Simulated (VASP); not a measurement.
Here is a VASP 6.6.1 calculation.

INCAR

```
SYSTEM = LuSiN2
  PREC = Accurate
  ENCUT = 600
  EDIFF = 1E-6
  ISMEAR = 0
  SIGMA = 0.1
  LREAL = .FALSE.
  LASPH = .TRUE.
  NELM = 80
  ALGO = Normal
  ISIF = 3
  LWAVE = .FALSE.
  LCHARG = .FALSE.
  GGA = PE
  IBRION = 2
  NSW = 100
  EDIFFG = -0.01
```

KPOINTS

```
regular mesh
0
G
  18 18 8
  0 0 0
```

POSCAR

```
LuSiN2
1.0
    2.9302847119      0.0000000000      0.0000000000
   -1.4651423560      2.5377010008      0.0000000000
    0.0000000000      0.0000000000      5.5370440313
Lu Si N
1 1 2
Direct
    0.0000000000      0.0000000000      0.5000000000
    0.0000000000      0.0000000000      0.0000000000
    0.6666666667      0.3333333333      0.1838068044
    0.3333333333      0.6666666667      0.8161931956
```

Potentials or basis: VASP PAW PBE potentials, release 64 (Lu, Si, N).

Run with:

```bash
$ cat potpaw_PBE.64/Lu/POTCAR potpaw_PBE.64/Si/POTCAR potpaw_PBE.64/N/POTCAR > POTCAR
$ mpirun -np 1 vasp_std > vasp.out
```

Problem. What does it give for the relaxed volume?

Solution. 10.32 Å³/atom.

Problem. Predict the relaxed cell.

Solution. a = 2.935 Å, b = 2.935 Å, c = 5.532 Å, α = 90.00°, β = 90.00°, γ = 120.00°.

Final structure:
```yaml
crystal:
  lattice:
    - [2.93465, 0.00000, 0.00000]
    - [-1.46732, 2.54148, 0.00000]
    - [0.00000, 0.00000, 5.53207]
  atoms:
    - { symbol: Lu, position: [0.00000, 0.00000, 0.50000] }
    - { symbol: Si, position: [0.00000, 0.00000, 0.00000] }
    - { symbol: N, position: [0.66667, 0.33333, 0.18358] }
    - { symbol: N, position: [0.33333, 0.66667, 0.81642] }
```

Caveat: an odd number of electrons without spin polarisation forces a metal; a magnetic or distorted state may lie lower.

Cost: the PBE cell relaxation behind this (4 atoms in its input) took 3.8 min (wall time) on one MPI rank of Intel Xeon 6975P-C (Granite Rapids). The host was shared, so the time is rough.
